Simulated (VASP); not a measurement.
Set up this calculation in VASP 6.6.1, as the native input.

```
Task                   : single point
Functional             : PBE
Potentials or basis    : VASP PAW PBE potentials, release 64 (Pb_d, I)
Cutoff                 : 500 eV
k mesh                 : 6 × 6 × 4
Occupations            : gaussian, width 0.01 eV
Spin                   : no spin polarisation
Dipole correction      : no
Further INCAR settings : ALGO = Normal; EDIFF = 1e-06; NBANDS = 21
```

The structure of PbI2 lies in POSCAR:

```
PbI2
1.0
    4.5657260700      0.0000000000      0.0000000000
   -2.2828630350      3.9540347633      0.0000000000
    0.0000000000      0.0000000000      7.0410821704
Pb I
1 2
Direct
    0.0000000000      0.0000000000      0.0000000000
    0.3333333333      0.6666666667      0.2667794085
    0.6666666667      0.3333333333      0.7332205915
```

The input as run:

INCAR

```
PREC     = Accurate       # precision mode
ENCUT    = 500            # plane-wave cutoff, eV
EDIFF    = 1E-6           # SCF threshold, eV
ISMEAR   = 0              # smearing method
SIGMA    = 0.01           # smearing width, eV
LREAL    = F              # projectors in reciprocal space
LASPH    = T              # aspherical terms in the spheres
NELM     = 120            # most SCF steps
ALGO     = Normal         # electronic algorithm
ISIF     = 2              # what is computed and relaxed
LWAVE    = F              # write WAVECAR
LCHARG   = T              # write CHGCAR
GGA      = PE             # functional
LELF     = T              # ELF
LVHAR    = T            
NBANDS   = 21             # bands
GGA_COMPAT= F
```

KPOINTS

```
Automatic mesh
0
Gamma
  6 6 4
```

Potentials or basis: VASP PAW PBE potentials, release 64 (Pb_d, I).

Launch:

```sh
$ cat potpaw_PBE.64/Pb_d/POTCAR potpaw_PBE.64/I/POTCAR > POTCAR
$ mpirun -np 1 vasp_std > vasp.out
```

Results of the run:

* Pressure: 1.2 GPa
* Largest force: 0.046 eV/Å
* Band gap on the k mesh: 2.23 eV

Caveat: spin-orbit coupling is left out, which moves the levels of the heavy elements; this functional lacks dispersion, which binds layers or chains, so the pressure and a relaxed spacing across them are unreliable.

Wall time 2.3 min on 1 thread of Oxide Virtual Turin-like Processor (shared host), peak memory 0.23 GiB.
